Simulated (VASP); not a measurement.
# PbSe (Fm-3m) in VASP: relaxation of cell and atoms with LDA

Aim: the relaxation of cell and atoms of PbSe with LDA.

Program: VASP 6.6.1. These are calculated values, not measurements. Logs are shortened: lines on timing, memory, paths and dates and some standing lists are left out, and cuts for length are marked.

## (1) The cell of the first run

Symmetry: Fm-3m, No. 225, cubic system. Conventional cell: a = 6.120 Å, b = 6.120 Å, c = 6.120 Å, α = 90.00°, β = 90.00°, γ = 90.00°. Pb (site symmetry m-3m) has 6 Se at 3.06 Å within 4.0 Å. Se (site symmetry m-3m) has 6 Pb at 3.06 Å within 4.0 Å.

## (2) Relaxation of cell and atoms, LDA

INCAR

```
SYSTEM = PbSe
  ALGO = Normal
  EDIFF = 1E-7
  EDIFFG = -0.002
  ENCUT = 500
  GGA = CA
  GGA_COMPAT = .False.
  IBRION = 2
  ISIF = 3
  ISMEAR = 0
  LASPH = .True.
  LCHARG = .False.
  LREAL = .False.
  LWAVE = .False.
  NELM = 120
  NELMIN = 4
  NSW = 100
  PREC = Accurate
  SIGMA = 0.01
```

KPOINTS

```
k-points
0
Gamma
  10 10 10
  0 0 0
```

POSCAR

```
PbSe
1.0
    0.0000000000      3.0600000000      3.0600000000
    3.0600000000      0.0000000000      3.0600000000
    3.0600000000      3.0600000000      0.0000000000
Pb Se
1 1
Direct
    0.0000000000      0.0000000000      0.0000000000
    0.5000000000      0.5000000000      0.5000000000
```

Potentials or basis: VASP PAW LDA potentials, release 64 (Pb_d, Se).

Run with:

```bash
$ cat potpaw_LDA.64/Pb_d/POTCAR potpaw_LDA.64/Se/POTCAR > POTCAR
$ mpirun -np 1 vasp_std > vasp.out
```

OUTCAR:

```text
SYSTEM = PbSe
   EDIFF = 1E-7
   EDIFFG = -0.002
   ENCUT = 500
   GGA = CA
   IBRION = 2
   ISIF = 3
   ISMEAR = 0
   LASPH = .True.
   LREAL = .False.
   NELM = 120
   NELMIN = 4
   NSW = 100
   PREC = Accurate

 ion  position               nearest neighbor table
   1  0.000  0.000  0.000-   2 3.06   2 3.06   2 3.06   2 3.06   2 3.06   2 3.06
   2  0.500  0.500  0.500-   1 3.06   1 3.06   1 3.06   1 3.06   1 3.06   1 3.06

  LATTYP: Found a face centered cubic cell.
 ALAT       =     6.1200000000

  Lattice vectors:

 A1 = (   0.0000000000,   3.0600000000,   3.0600000000)
 A2 = (   3.0600000000,   0.0000000000,   3.0600000000)
 A3 = (   3.0600000000,   3.0600000000,   0.0000000000)

Analysis of symmetry for initial positions (statically):
=====================================================================
 Subroutine PRICEL returns:
 Original cell was already a primitive cell.

 Routine SETGRP: Setting up the symmetry group for a
 face centered cubic supercell.

 Subroutine GETGRP returns: Found 48 space group operations
 (whereof 48 operations were pure point group operations)
 out of a pool of 48 trial point group operations.

The static configuration has the point symmetry O_h .

Analysis of symmetry for dynamics (positions and initial velocities):
=====================================================================
 Subroutine PRICEL returns:
 Original cell was already a primitive cell.

 Routine SETGRP: Setting up the symmetry group for a
 face centered cubic supercell.

 Subroutine GETGRP returns: Found 48 space group operations
 (whereof 48 operations were pure point group operations)
 out of a pool of 48 trial point group operations.

The dynamic configuration has the point symmetry O_h .

 Subroutine INISYM returns: Found 48 space group operations
 (whereof 48 operations are pure point group operations),
 and found     1 'primitive' translations

----------------------------------------------------------------------------------------

                                     Primitive cell

  volume of cell :      57.3052

  direct lattice vectors                    reciprocal lattice vectors
     0.000000000  3.060000000  3.060000000    -0.163398693  0.163398693  0.163398693
     3.060000000  0.000000000  3.060000000     0.163398693 -0.163398693  0.163398693
     3.060000000  3.060000000  0.000000000     0.163398693  0.163398693 -0.163398693

  length of vectors
     4.327493501  4.327493501  4.327493501     0.283014838  0.283014838  0.283014838

  position of ions in fractional coordinates (direct lattice)
     0.000000000  0.000000000  0.000000000
     0.500000000  0.500000000  0.500000000

  ion indices of the primitive-cell ions
   primitive index   ion index
                 1           1
                 2           2

----------------------------------------------------------------------------------------

 KPOINTS: k-points

Automatic generation of k-mesh.
 Grid dimensions read from file:
 generate k-points for:   10   10   10

 Generating k-lattice:

  Cartesian coordinates                     Fractional coordinates (reciprocal lattice)
    -0.016339869  0.016339869  0.016339869     0.100000000  0.000000000  0.000000000
     0.016339869 -0.016339869  0.016339869     0.000000000  0.100000000  0.000000000
     0.016339869  0.016339869 -0.016339869     0.000000000  0.000000000  0.100000000

  Length of vectors
     0.028301484  0.028301484  0.028301484

  Shift w.r.t. Gamma in fractional coordinates (k-lattice)
     0.000000000  0.000000000  0.000000000

 Subroutine IBZKPT returns following result:
 ===========================================

 Found     47 irreducible k-points:

 Following reciprocal coordinates:
            Coordinates               Weight
  0.000000  0.000000  0.000000      1.000000
  0.100000  0.000000  0.000000      8.000000
  0.200000  0.000000  0.000000      8.000000
  0.300000  0.000000  0.000000      8.000000
  0.400000  0.000000  0.000000      8.000000
  0.500000  0.000000  0.000000      4.000000
[... 16 lines left out ...]
  0.300000  0.300000  0.000000      6.000000
  0.400000  0.300000  0.000000     24.000000
 [... further k-points ...]
   k-points           NKPTS =     47   k-points in BZ     NKDIM =     47   number of bands    NBANDS=     14
   number of dos      NEDOS =    301   number of ions     NIONS =      2
   total plane-waves  NPLWV =  32768
   dimension x,y,z NGX =    32 NGY =   32 NGZ =   32
   dimension x,y,z NGXF=    64 NGYF=   64 NGZF=   64
   ions per type =               1   1
   NGX,Y,Z   is equivalent  to a cutoff of  12.29, 12.29, 12.29 a.u.
   NGXF,Y,Z  is equivalent  to a cutoff of  24.59, 24.59, 24.59 a.u.
 SYSTEM =  PbSe
   PREC   = accura    normal or accurate (medium, high low for compatibility)
   ISTART =      0    job   : 0-new  1-cont  2-samecut
   ICHARG =      2    charge: 1-file 2-atom 10-const
   ISPIN  =      1    spin polarized calculation?
   LNONCOLLINEAR =      F non collinear calculations
   LSORBIT =      F    spin-orbit coupling
   LASPH  =      T    aspherical Exc in radial PAW
   ENCUT  =  500.0 eV  36.75 Ry    6.06 a.u.   7.89  7.89  7.89*2*pi/ulx,y,z
   NELM   =    120;   NELMIN=  4; NELMDL= -5     # of ELM steps
   EDIFF  = 0.1E-06   stopping-criterion for ELM
   LREAL  =      F    real-space projection
   EDIFFG = -.2E-02   stopping-criterion for IOM
   NSW    =    100    number of steps for IOM
   IBRION =      2    ionic relax: 0-MD 1-quasi-New 2-CG
   NFREE  =      1    steps in history (QN), initial steepest desc. (CG)
   ISIF   =      3    stress and relaxation
   ISYM   =      2    0-nonsym 1-usesym 2-fastsym
   POTIM  = 0.5000    time-step for ionic-motion
   TEBEG  =    0.0;   TEEND  =   0.0 temperature during run
   PSTRESS=    0.0 pullay stress
   NELECT =      20.0000    total number of electrons
   NUPDOWN=      -1.0000    fix difference up-down
   EMIN   =  10.00;   EMAX   =-10.00  energy-range for DOS
   EFERMI =   0.00;   METHOD = LEGACY
   ISMEAR =     0;   SIGMA  =   0.01  broadening in eV -4-tet -1-fermi 0-gaus
   EFERMI_NEDOS =   21; number of points for ismear=-14 and -15
   IALGO  =     38    algorithm
   IMIX   =      4    mixing-type and parameters
     AMIX     =   0.40;   BMIX     =  1.00
     AMIX_MAG =   1.60;   BMIX_MAG =  1.00
  volume/ion in A,a.u.               =      28.65       193.36
  Fermi-wavevector in a.u.,A,eV,Ry     =   1.152622  2.178139 18.075836  1.328536
  Thomas-Fermi vector in A             =   2.289271
   LORBIT       =      0    0 simple, 1 ext, 2 COOP (PROOUT), +10 PAW based schemes
   GGA     = CA    functional components
   LHFCALC =     F    Hartree Fock is set to
   AEXX    =    0.0000 exact exchange contribution
   IVDW    =     0    specifies the selected vdW correction
   LEPSILON=     F    determine dielectric tensor
   LRPA    =     F    only Hartree local field effects (RPA)
 conjugate gradient relaxation of ions
 non-spin polarized calculation
 Gauss-broadening in eV      SIGMA  =   0.01
  energy-cutoff  :      500.00
  volume of cell :       57.31
 maximum number of plane-waves:      1476
   NGX = 15   NGY = 15   NGZ = 15

--------------------------------------- Ionic step        1  -------------------------------------------

 number of electron      19.9999997 magnetization

 Free energy of the ion-electron system (eV)
  ---------------------------------------------------
  ext. energy  EPLUGINS =         0.00000000
  ---------------------------------------------------
  free energy    TOTEN  =        -9.44478722 eV

  energy without entropy =       -9.44478722  energy(sigma->0) =       -9.44478722

 E-fermi :   5.0331     XC(G=0):  -9.8480

 val. band max:        4.9183855940   @ k =   0.5000   0.0000   0.0000
 cond. band min:       5.0773466253   @ k =   0.5000   0.0000   0.0000
 fundamental gap:      0.1589610313
 Fermi energy:         5.0330720935

 k-point     1 :       0.0000    0.0000    0.0000
  band No.  band energies     occupation
      1     -11.8631      2.00000
      2     -11.8631      2.00000
      3     -11.8611      2.00000
      4     -11.8611      2.00000
      5     -11.8611      2.00000
      6      -8.7021      2.00000
      7      -1.4643      2.00000
      8       3.0467      2.00000
      9       3.0467      2.00000
     10       3.0467      2.00000
     11       9.5183      0.00000
     12       9.5183      0.00000
     13       9.5183      0.00000
     14      11.3904      0.00000
[... 377 lines left out ...]
      1     -11.9522      2.00000
      2     -11.8734      2.00000
      3     -11.8514      2.00000
      4     -11.8266      2.00000
      5     -11.8242      2.00000
      6      -7.6073      2.00000
      7      -2.8449      2.00000
      8       1.4236      2.00000
      9       2.0050      2.00000
     10       2.1248      2.00000
     11       8.6884      0.00000
     12       9.0478      0.00000
     13       9.6587      0.00000
     14      10.0150      0.00000

 [... further k-points ...]
[... 5 lines left out ...]
  --------------------------------------------------------------------------------------
  -------------------------------------------------------------------------------------
  Total       -0.6995639     -0.6995639     -0.6995639     -0.0000000     -0.0000000      0.0000000
  in kB      -19.5588673    -19.5588673    -19.5588673     -0.0000000     -0.0000000      0.0000000
  external PRESSURE =     -19.5588673 kB  Pullay stress =       0.0000000 kB
[... 89 lines left out ...]
  FREE ENERGIE OF THE ION-ELECTRON SYSTEM (eV)
  ---------------------------------------------------
  free  energy   TOTEN  =        -9.4576783294 eV

  energy  without entropy=       -9.4576752866  energy(sigma->0) =       -9.45767681

[... ionic steps 4 to 14 ...]

--------------------------------------- Ionic step       15  -------------------------------------------

 number of electron      20.0000005 magnetization

------------------------ aborting loop because EDIFF is reached ----------------------------------------
[... 67 lines left out ...]
--------------------------------------- Ionic step       17  -------------------------------------------

 number of electron      20.0000005 magnetization

 Free energy of the ion-electron system (eV)
  ---------------------------------------------------
  ext. energy  EPLUGINS =         0.00000000
  ---------------------------------------------------
  free energy    TOTEN  =        -9.45767956 eV

  energy without entropy =       -9.45767719  energy(sigma->0) =       -9.45767837

 E-fermi :   5.4347     XC(G=0): -10.0116

 val. band max:        5.4175341818   @ k =   0.5000   0.0000   0.0000
 cond. band min:       5.4518670550   @ k =   0.5000   0.0000   0.0000
 fundamental gap:      0.0343328732
 Fermi energy:         5.4347006186

 k-point     1 :       0.0000    0.0000    0.0000
  band No.  band energies     occupation
      1     -11.4679      2.00000
      2     -11.4679      2.00000
      3     -11.4639      2.00000
      4     -11.4639      2.00000
      5     -11.4639      2.00000
      6      -8.5525      2.00000
      7      -0.9409      2.00000
      8       3.3440      2.00000
      9       3.3440      2.00000
     10       3.3440      2.00000
     11      10.0631      0.00000
     12      10.0631      0.00000
     13      10.0631      0.00000
     14      11.7779      0.00000
[... 377 lines left out ...]
      1     -11.5765      2.00000
      2     -11.4783      2.00000
      3     -11.4544      2.00000
      4     -11.4242      2.00000
      5     -11.4214      2.00000
      6      -7.3562      2.00000
      7      -2.4852      2.00000
      8       1.6690      2.00000
      9       2.2537      2.00000
     10       2.3994      2.00000
     11       9.1152      0.00000
     12       9.5170      0.00000
     13      10.2026      0.00000
     14      10.5614      0.00000

 [... further k-points ...]
[... 5 lines left out ...]
  --------------------------------------------------------------------------------------
  -------------------------------------------------------------------------------------
  Total       -0.0031751     -0.0031751     -0.0031751      0.0000000     -0.0000000      0.0000000
  in kB       -0.0920484     -0.0920484     -0.0920484      0.0000000     -0.0000000      0.0000000
  external PRESSURE =      -0.0920484 kB  Pullay stress =       0.0000000 kB
[... 17 lines left out ...]
  FREE ENERGIE OF THE ION-ELECTRON SYSTEM (eV)
  ---------------------------------------------------
  free  energy   TOTEN  =        -9.4576795550 eV

  energy  without entropy=       -9.4576771852  energy(sigma->0) =       -9.45767837

 reached required accuracy - stopping structural energy minimisation
```

It took 4.6 min on 1 thread of Intel Xeon 8481C, shared host; peak memory 0.19 GiB.

What came out:

```
Free energy                           : -9.4577 eV
Relaxed volume                        : 27.63 Å³/atom
Relaxed cell                          : a = 4.276 Å, b = 4.276 Å, c = 4.276 Å, α = 60.00°, β = 60.00°, γ = 60.00°
Space group after relaxing (to 0.1 Å) : Fm-3m (No. 225)
Energy gained by relaxing             : 6.4 meV/atom
Ionic steps                           : 17
Pressure after relaxing               : 0.0 GPa
Band gap on the k mesh                : 0.03 eV
```

The path:
| step | energy change (eV) | largest force (eV/Å) | pressure (GPa) | volume (Å³) |
| --- | --- | --- | --- | --- |
| 1 | 0.0000 | 0.0000 | -1.96 | 57.31 |
| 2 | -0.0108 | 0.0000 | 0.81 | 54.45 |
| 3 | -0.0129 | 0.0000 | 0.02 | 55.24 |
| 4 | -0.0129 | 0.0000 | -0.02 | 55.28 |
| 5 | -0.0129 | 0.0000 | -0.02 | 55.28 |
| 6 | -0.0129 | 0.0000 | -0.02 | 55.28 |
| 7 | -0.0129 | 0.0000 | -0.02 | 55.28 |
| 8 | -0.0129 | 0.0000 | -0.02 | 55.28 |
| 9 | -0.0129 | 0.0000 | -0.02 | 55.28 |
| 10 | -0.0129 | 0.0000 | -0.02 | 55.28 |
| 11 | -0.0129 | 0.0000 | -0.02 | 55.28 |
| 12 | -0.0129 | 0.0000 | -0.02 | 55.28 |
| 13 | -0.0129 | 0.0000 | -0.02 | 55.28 |
| 14 | -0.0129 | 0.0000 | -0.02 | 55.28 |
| 15 | -0.0129 | 0.0000 | -0.02 | 55.28 |
| 16 | -0.0129 | 0.0000 | -0.02 | 55.27 |
| 17 | -0.0129 | 0.0000 | -0.01 | 55.26 |

Final structure:
```yaml
crystal:
  lattice:
    - [0.00000, 3.02324, 3.02324]
    - [3.02324, 0.00000, 3.02324]
    - [3.02324, 3.02324, 0.00000]
  atoms:
    - { symbol: Pb, position: [0.00000, 0.00000, 0.00000] }
    - { symbol: Se, position: [0.50000, 0.50000, 0.50000] }
```

Levels at points of the mesh, in eV from the valence-band top:
| k point | band 8 | band 9 | band 10 | band 11 | band 12 | band 13 |
| --- | --- | --- | --- | --- | --- | --- |
| (0.00, 0.00, 0.00) | -2.07 | -2.07 | -2.07 | 4.65 | 4.65 | 4.65 |
| (0.50, 0.00, 0.00) | -1.62 | -1.62 | 0.00 | 0.03 | 1.49 | 1.49 |
| (0.50, 0.50, 0.00) | -5.37 | -3.52 | -3.52 | 3.42 | 5.61 | 5.61 |

Caveat: spin-orbit coupling is left out, which moves the levels of the heavy elements.
